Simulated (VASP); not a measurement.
Input of a VASP 6.6.1 run:

POSCAR

```
OsBr2
1.0
    3.5442338316      0.0000000000      0.0000000000
   -1.7721169158      3.0693965351      0.0000000000
    0.0000000000      0.0000000000     30.6239977624
Os Br
1 2
Direct
    0.3333333333      0.6666666667      0.2938871688
    0.6666666667      0.3333333333      0.3469713136
    0.6666666667      0.3333333333      0.2408030240
```

INCAR.step1

```
PREC = Accurate
ENCUT = 520
ISMEAR = -1
SIGMA = 0.02
LREAL = False
LASPH = True
NELM = 100
LDIPOL = True
IDIPOL = 3
DIPOL = 0.5 0.5 0.294
NBANDS = 18
GGA = PE
ALGO = Normal
EDIFF = 1E-4
LWAVE = True
LCHARG = False
```

Contents of INCAR.step2:

```
PREC = Accurate
ENCUT = 520
EDIFF = 1E-6
ISMEAR = -1
SIGMA = 0.02
LREAL = False
LASPH = True
NELM = 100
ALGO = Normal
ISIF = 2
LWAVE = False
LCHARG = True
LDIPOL = True
IDIPOL = 3
DIPOL = 0.5 0.5 0.294
METAGGA = R2SCAN
LMIXTAU = True
LELF = True
LVHAR = True
LVACPOTAV = True
NBANDS = 18
ISTART = 1
```

The input KPOINTS:

```
Automatic mesh
0
Gamma
  12 12 1
```

Potentials or basis: VASP PAW PBE potentials, release 64 (Os, Br).

Launch:

```console
$ cat potpaw_PBE.64/Os/POTCAR potpaw_PBE.64/Br/POTCAR > POTCAR
$ cp INCAR.step1 INCAR
$ mpirun -np 1 vasp_std > vasp.out
$ cp INCAR.step2 INCAR
$ mpirun -np 1 vasp_std > vasp.out
```

(1) Estimate the largest force.

(2) What does it give for the band gap on the k mesh?

Results:

(1) 0.036 eV/Å.

(2) zero (bands 11 and 12 overlap by 0.82 eV).

Caveat: the PAW data sets were made with another functional, which shifts forces and pressure a little; spin-orbit coupling is left out, which moves the levels of the heavy elements.

Time and hardware: the r2SCAN single point behind this (3 atoms in its input) needed 10 min (wall time) on one MPI rank of Intel Xeon Platinum 8559C (Emerald Rapids). The host was shared, so the time is rough.
